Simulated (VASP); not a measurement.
Write the native input for VASP 6.6.1 that does the following.

| Item | Value |
| --- | --- |
| Task | single point |
| Functional | LDA |
| Potentials or basis | VASP PAW LDA potentials, release 64 (Cr_pv) |
| Cutoff | 520 eV |
| k mesh | 9 × 9 × 13 |
| Occupations | fermi-dirac, width 0.1 eV |
| Spin | no spin polarisation |
| Dipole correction | no |
| Further INCAR settings | ALGO = Normal; EDIFF = 1e-06; NBANDS = 25 |

The structure of Cr lies in POSCAR:

```
Cr
1.0
    4.1515035880      0.0000000000      0.0000000000
   -2.0757517940      3.5953075711      0.0000000000
    0.0000000000      0.0000000000      2.2300402052
Cr
3
Direct
    1.0000000000      0.0000000000      0.0000000000
    0.3333333333      0.6666666667      0.5000000000
    0.6666666667      0.3333333333      0.5000000000
```

This isn't the form of Cr at room conditions, which is bcc.

The input as run:

INCAR

```
ALGO     = Normal         # electronic algorithm
EDIFF    = 1E-6           # SCF threshold, eV
ENCUT    = 520            # plane-wave cutoff, eV
GGA      = CA             # functional
ISIF     = 2              # what is computed and relaxed
ISMEAR   = -1             # smearing method
LASPH    = T              # aspherical terms in the spheres
LCHARG   = F              # write CHGCAR
LREAL    = F              # projectors in reciprocal space
LWAVE    = F              # write WAVECAR
NBANDS   = 25             # bands
NELM     = 60             # most SCF steps
PREC     = Accurate       # precision mode
SIGMA    = 0.1            # smearing width, eV
```

KPOINTS

```
k-points
0
Gamma
  9 9 13
```

Potentials or basis: VASP PAW LDA potentials, release 64 (Cr_pv).

Command:

```bash
$ cat potpaw_LDA.64/Cr_pv/POTCAR > POTCAR
$ mpirun -np 1 vasp_std > vasp.out
```

Results of the run:

```
Pressure               : 0.3 GPa
Band gap on the k mesh : zero (bands 18 and 19 overlap by 0.87 eV)
```

Caveat: the run has no spin polarisation.

Run time: 63 s on 1 thread of AMD EPYC 7R43 64-Core Processor (Zen 3), on a shared host, peak memory 0.13 GiB.
